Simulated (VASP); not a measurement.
# TiSn2O6 (C2) in VASP: single point with PBE

Aim: the single point of TiSn2O6 with PBE.

Program: VASP 6.6.1. These are calculated values, not measurements. Logs are shortened: lines on timing, memory, paths and dates and some standing lists are left out, and cuts for length are marked.

### Step 1. The cell of the first run

The structure is monoclinic, space group C2 (No. 5). Conventional cell: a = 14.949 Å, b = 3.156 Å, c = 4.832 Å, α = 90.00°, β = 93.26°, γ = 90.00°. Within 2.5 Å of Ti (site symmetry 2) lie 6 O at 1.86 to 2.21 Å. Within 2.8 Å of Sn (site symmetry 1) lie 6 O at 2.08 to 2.16 Å. O (site symmetry 1) has 2 Ti at 1.86 to 2.21 Å and 1 Sn at 2.10 Å and 1 O at 2.55 Å within 2.6 Å. Within 2.8 Å of O (site symmetry 1) lie 3 Sn at 2.08 to 2.16 Å and 3 O at 2.73 Å. O (site symmetry 1) has 1 Ti at 1.98 Å and 2 Sn at 2.09 Å within 2.6 Å.

### Step 2. Single point, PBE

The input, INCAR:

```
SYSTEM = TiSn2O6
  PREC = Accurate
  ENCUT = 600
  EDIFF = 1E-6
  ISMEAR = 0
  SIGMA = 0.01
  LREAL = .FALSE.
  LASPH = .TRUE.
  NELM = 120
  ALGO = Normal
  ISIF = 2
  LWAVE = .FALSE.
  LCHARG = .FALSE.
  GGA = PE
  NBANDS = 48
  GGA_COMPAT = .FALSE.
  KPAR = 4
```

The input, KPOINTS:

```
regular mesh
0
G
  10 10 6
  0 0 0
```

The input, POSCAR:

```
TiSn2O6
1.0
    7.4744717682     -1.5781870183     -0.0085838865
    7.4744717682      1.5781870183     -0.0085838865
   -0.2696667723      0.0000000000      4.8246520347
Ti Sn O
1 2 6
Direct
    0.9385988060      0.0614011940      0.5000000000
    0.3510021175      0.3373255815      0.9771050666
    0.6626744185      0.6489978825      0.0228949334
    0.4495231892      0.4308161997      0.6773196506
    0.7813156796      0.7662208731      0.7863293438
    0.0996558806      0.0858547921      0.8053678886
    0.9141452079      0.9003441194      0.1946321114
    0.2337791269      0.2186843204      0.2136706562
    0.5691838003      0.5504768108      0.3226803494
```

Potentials or basis: VASP PAW PBE potentials, release 64 (Ti_sv, Sn_d, O).

The run is started by

```console
$ cat potpaw_PBE.64/Ti_sv/POTCAR potpaw_PBE.64/Sn_d/POTCAR potpaw_PBE.64/O/POTCAR > POTCAR
$ mpirun -np 4 vasp_std > vasp.out
```

OUTCAR:

```text
SYSTEM = TiSn2O6
   PREC = Accurate
   ENCUT = 600
   EDIFF = 1E-6
   ISMEAR = 0
   LREAL = .FALSE.
   LASPH = .TRUE.
   NELM = 120
   ISIF = 2
   GGA = PE

 ion  position               nearest neighbor table
   1  0.939  0.061  0.500-   4 1.86   9 1.86   7 1.98   6 1.98   4 2.21   9 2.21
   2  0.351  0.337  0.977-   5 2.08   5 2.08   7 2.09   7 2.09   4 2.10   8 2.16   3 3.25   3 3.25

   3  0.663  0.649  0.023-   8 2.08   8 2.08   6 2.09   6 2.09   9 2.10   5 2.16   2 3.25   2 3.25

   4  0.450  0.431  0.677-   1 1.86   2 2.10   1 2.21
   5  0.781  0.766  0.786-   2 2.08   2 2.08   3 2.16
   6  0.100  0.086  0.805-   1 1.98   3 2.09   3 2.09
   7  0.914  0.900  0.195-   1 1.98   2 2.09   2 2.09
   8  0.234  0.219  0.214-   3 2.08   3 2.08   2 2.16
   9  0.569  0.550  0.323-   1 1.86   3 2.10   1 2.21

  LATTYP: Found a base centered monoclinic cell.
 ALAT       =    14.9489533944
 B/A-ratio  =     0.2111434796
 C/A-ratio  =     0.3232455372
 COS(beta)  =    -0.0569530133

  Lattice vectors:

 A1 = (   7.4744717682,  -1.5781870183,  -0.0085838865)
 A2 = (   7.4744717682,   1.5781870183,  -0.0085838865)
 A3 = (  -0.2696667723,   0.0000000000,   4.8246520347)

Analysis of symmetry for initial positions (statically):
=====================================================================
 Subroutine PRICEL returns:
 Original cell was already a primitive cell.

 Routine SETGRP: Setting up the symmetry group for a
 base centered monoclinic supercell.

 Subroutine GETGRP returns: Found  2 space group operations
 (whereof  2 operations were pure point group operations)
 out of a pool of  4 trial point group operations.

The static configuration has the point symmetry C_2 .

Analysis of symmetry for dynamics (positions and initial velocities):
=====================================================================
 Subroutine PRICEL returns:
 Original cell was already a primitive cell.

 Routine SETGRP: Setting up the symmetry group for a
 base centered monoclinic supercell.

 Subroutine GETGRP returns: Found  2 space group operations
 (whereof  2 operations were pure point group operations)
 out of a pool of  4 trial point group operations.

The dynamic configuration has the point symmetry C_2 .

 Subroutine INISYM returns: Found  2 space group operations
 (whereof  2 operations are pure point group operations),
 and found     1 'primitive' translations

----------------------------------------------------------------------------------------

                                     Primitive cell

  volume of cell :     113.8170

  direct lattice vectors                    reciprocal lattice vectors
     7.474471768 -1.578187018 -0.008583887     0.066898653 -0.316819233  0.003739201
     7.474471768  1.578187018 -0.008583887     0.066898653  0.316819233  0.003739201
    -0.269666772  0.000000000  4.824652035     0.000238048  0.000000000  0.207282139

  length of vectors
     7.639271965  7.639271965  4.832182470     0.323826864  0.323826864  0.207282276

  position of ions in fractional coordinates (direct lattice)
     0.938598806  0.061401194  0.500000000
     0.351002118  0.337325581  0.977105067
     0.662674419  0.648997882  0.022894933
     0.449523189  0.430816200  0.677319651
     0.781315680  0.766220873  0.786329344
     0.099655881  0.085854792  0.805367889
     0.914145208  0.900344119  0.194632111
     0.233779127  0.218684320  0.213670656
     0.569183800  0.550476811  0.322680349

  ion indices of the primitive-cell ions
   primitive index   ion index
                 1           1
                 2           2
                 3           3
                 4           4
                 5           5
                 6           6
                 7           7
                 8           8
                 9           9

----------------------------------------------------------------------------------------

 KPOINTS: regular mesh

Automatic generation of k-mesh.
 Grid dimensions read from file:
 generate k-points for:   10   10    6

 Generating k-lattice:

  Cartesian coordinates                     Fractional coordinates (reciprocal lattice)
     0.006689865 -0.031681923  0.000373920     0.100000000  0.000000000  0.000000000
     0.006689865  0.031681923  0.000373920     0.000000000  0.100000000  0.000000000
     0.000039675  0.000000000  0.034547023     0.000000000  0.000000000  0.166666667

  Length of vectors
     0.032382686  0.032382686  0.034547046

  Shift w.r.t. Gamma in fractional coordinates (k-lattice)
     0.000000000  0.000000000  0.000000000

 Subroutine IBZKPT returns following result:
 ===========================================

 Found    172 irreducible k-points:

 Following reciprocal coordinates:
            Coordinates               Weight
  0.000000  0.000000  0.000000      1.000000
  0.100000 -0.000000  0.000000      4.000000
  0.200000 -0.000000  0.000000      4.000000
  0.300000 -0.000000  0.000000      4.000000
  0.400000 -0.000000  0.000000      4.000000
  0.500000 -0.000000  0.000000      2.000000
[... 16 lines left out ...]
  0.300000  0.300000  0.000000      2.000000
  0.400000  0.300000  0.000000      4.000000
 [... further k-points ...]
   k-points           NKPTS =    172   k-points in BZ     NKDIM =    172   number of bands    NBANDS=     48
   number of dos      NEDOS =    301   number of ions     NIONS =      9
   total plane-waves  NPLWV = 163840
   dimension x,y,z NGX =    64 NGY =   64 NGZ =   40
   dimension x,y,z NGXF=   128 NGYF=  128 NGZF=   80
   ions per type =               1   2   6
   NGX,Y,Z   is equivalent  to a cutoff of  13.93, 13.93, 13.76 a.u.
   NGXF,Y,Z  is equivalent  to a cutoff of  27.86, 27.86, 27.52 a.u.
 SYSTEM =  TiSn2O6
   PREC   = accura    normal or accurate (medium, high low for compatibility)
   ISTART =      0    job   : 0-new  1-cont  2-samecut
   ICHARG =      2    charge: 1-file 2-atom 10-const
   ISPIN  =      1    spin polarized calculation?
   LNONCOLLINEAR =      F non collinear calculations
   LSORBIT =      F    spin-orbit coupling
   LASPH  =      T    aspherical Exc in radial PAW
   ENCUT  =  600.0 eV  44.10 Ry    6.64 a.u.  15.26 15.26  9.65*2*pi/ulx,y,z
   NELM   =    120;   NELMIN=  2; NELMDL= -5     # of ELM steps
   EDIFF  = 0.1E-05   stopping-criterion for ELM
   LREAL  =      F    real-space projection
   EDIFFG = 0.1E-04   stopping-criterion for IOM
   NSW    =      0    number of steps for IOM
   IBRION =     -1    ionic relax: 0-MD 1-quasi-New 2-CG
   NFREE  =      0    steps in history (QN), initial steepest desc. (CG)
   ISIF   =      2    stress and relaxation
   ISYM   =      2    0-nonsym 1-usesym 2-fastsym
   POTIM  = 0.5000    time-step for ionic-motion
   TEBEG  =    0.0;   TEEND  =   0.0 temperature during run
   PSTRESS=    0.0 pullay stress
   NELECT =      76.0000    total number of electrons
   NUPDOWN=      -1.0000    fix difference up-down
   EMIN   =  10.00;   EMAX   =-10.00  energy-range for DOS
   EFERMI =   0.00;   METHOD = LEGACY
   ISMEAR =     0;   SIGMA  =   0.01  broadening in eV -4-tet -1-fermi 0-gaus
   EFERMI_NEDOS =   21; number of points for ismear=-14 and -15
   IALGO  =     38    algorithm
   IMIX   =      4    mixing-type and parameters
     AMIX     =   0.40;   BMIX     =  1.00
     AMIX_MAG =   1.60;   BMIX_MAG =  1.00
  volume/ion in A,a.u.               =      12.65        85.34
  Fermi-wavevector in a.u.,A,eV,Ry     =   1.430903  2.704015 27.857721  2.047485
  Thomas-Fermi vector in A             =   2.550698
   LORBIT       =      0    0 simple, 1 ext, 2 COOP (PROOUT), +10 PAW based schemes
   GGA     = PE    functional components
   LHFCALC =     F    Hartree Fock is set to
   AEXX    =    0.0000 exact exchange contribution
   IVDW    =     0    specifies the selected vdW correction
   LEPSILON=     F    determine dielectric tensor
   LRPA    =     F    only Hartree local field effects (RPA)
 non-spin polarized calculation
 Gauss-broadening in eV      SIGMA  =   0.01
  energy-cutoff  :      600.00
  volume of cell :      113.82
 maximum number of plane-waves:      3830
 NGX is ok and might be reduce to    64

 number of electron      76.0000000 magnetization

 Free energy of the ion-electron system (eV)
  ---------------------------------------------------
  ext. energy  EPLUGINS =         0.00000000
  ---------------------------------------------------
  free energy    TOTEN  =       -63.61189337 eV

  energy without entropy =      -63.61189337  energy(sigma->0) =      -63.61189337

 E-fermi :   4.5199     XC(G=0): -10.6565

 val. band max:        4.3529507931   @ k =   0.5000   0.5000   0.0000
 cond. band min:       6.5039334183   @ k =   0.0000   0.0000   0.0000
 fundamental gap:      2.1509826252
 Fermi energy:         4.5198687155

 k-point     1 :       0.0000    0.0000    0.0000
  band No.  band energies     occupation
      1     -52.3576      2.00000
      2     -28.6309      2.00000
      3     -28.5532      2.00000
      4     -28.5211      2.00000
      5     -16.3820      2.00000
      6     -16.0536      2.00000
[... 40 lines left out ...]
     47      11.4695      0.00000
     48      13.1655      0.00000

 k-point     2 :       0.1000   -0.0000    0.0000
  band No.  band energies     occupation
      1     -52.3559      2.00000
      2     -28.6258      2.00000
      3     -28.5765      2.00000
      4     -28.5194      2.00000
      5     -16.3413      2.00000
      6     -16.0146      2.00000
[... 40 lines left out ...]
     47      11.8285      0.00000
     48      13.3809      0.00000

 k-point     3 :       0.2000   -0.0000    0.0000
  band No.  band energies     occupation
      1     -52.3514      2.00000
      2     -28.6371      2.00000
      3     -28.6126      2.00000
      4     -28.5150      2.00000
      5     -16.2472      2.00000
      6     -16.0254      2.00000
[... 1060 lines left out ...]
     47      11.4488      0.00000
     48      12.9918      0.00000

 k-point    24 :       0.4000    0.3000    0.0000
  band No.  band energies     occupation
      1     -52.3559      2.00000
      2     -28.6258      2.00000
      3     -28.5765      2.00000
      4     -28.5194      2.00000
      5     -16.3434      2.00000
      6     -16.0110      2.00000
[... 40 lines left out ...]
     47      11.8386      0.00000
     48      12.9575      0.00000

 [... further k-points ...]
[... 5 lines left out ...]
  --------------------------------------------------------------------------------------
  -------------------------------------------------------------------------------------
  Total        0.2971239      0.4177344      0.1894511      0.0000000      0.0000000      0.0008759
  in kB        4.1825495      5.8803577      2.6668620      0.0000000      0.0000000      0.0123306
  external PRESSURE =       4.2432564 kB  Pullay stress =       0.0000000 kB

 VOLUME and BASIS-vectors are now :
 -----------------------------------------------------------------------------
  energy-cutoff  :      600.00
  volume of cell :      113.82
      direct lattice vectors                 reciprocal lattice vectors
     7.474471768 -1.578187018 -0.008583887     0.066898653 -0.316819233  0.003739201
     7.474471768  1.578187018 -0.008583887     0.066898653  0.316819233  0.003739201
    -0.269666772  0.000000000  4.824652035     0.000238048  0.000000000  0.207282139

 POSITION                                       TOTAL-FORCE (eV/Angst)
 -----------------------------------------------------------------------------------
      7.33964     -1.38438      2.40374        -0.000000     -0.076869     -0.000000
      4.88139     -0.02158      4.70828         0.009186      0.003041      0.001802
      9.79788     -0.02158      0.09920        -0.009186      0.003041     -0.001802
      6.39742     -0.02952      3.26027        -0.012434      0.040714      0.015458
     11.35497     -0.02382      3.78048        -0.012979      0.000122     -0.052593
      1.16941     -0.02178      3.88403        -0.014247     -0.005443     -0.011628
     13.50986     -0.02178      0.92346         0.014247     -0.005443      0.011628
      3.32431     -0.02382      1.02700         0.012979      0.000122      0.052593
      8.28186     -0.02952      1.54721         0.012434      0.040714     -0.015458
 -----------------------------------------------------------------------------------
    total drift:                                0.000000      0.000033     -0.000000

  FREE ENERGIE OF THE ION-ELECTRON SYSTEM (eV)
  ---------------------------------------------------
  free  energy   TOTEN  =       -63.6118933723 eV

  energy  without entropy=      -63.6118933723  energy(sigma->0) =      -63.61189337
```

Wall time 10 min (4 MPI ranks of Intel Xeon Platinum 8375C at 2.90GHz (Ice Lake), shared host); peak memory 1.1 GiB.

What came out:

```
Free energy            : -63.6119 eV
Pressure               : 0.4 GPa
Largest force          : 0.077 eV/Å
Band gap on the k mesh : 2.15 eV (least direct gap 2.28 eV)
```

Forces in eV/Å, atoms in the order of the input:
```
Ti   0.000 -0.077  0.000
Sn   0.009  0.003  0.002
Sn  -0.009  0.003 -0.002
O   -0.012  0.041  0.015
O   -0.013  0.000 -0.053
O   -0.014 -0.005 -0.012
O    0.014 -0.005  0.012
O    0.013  0.000  0.053
O    0.012  0.041 -0.015
```

Stress tensor (GPa, compression positive):
```
0.42 0.00 0.00
0.00 0.59 0.00
0.00 0.00 0.27
```

Caveat: spin-orbit coupling is left out, which moves the levels of the heavy elements.
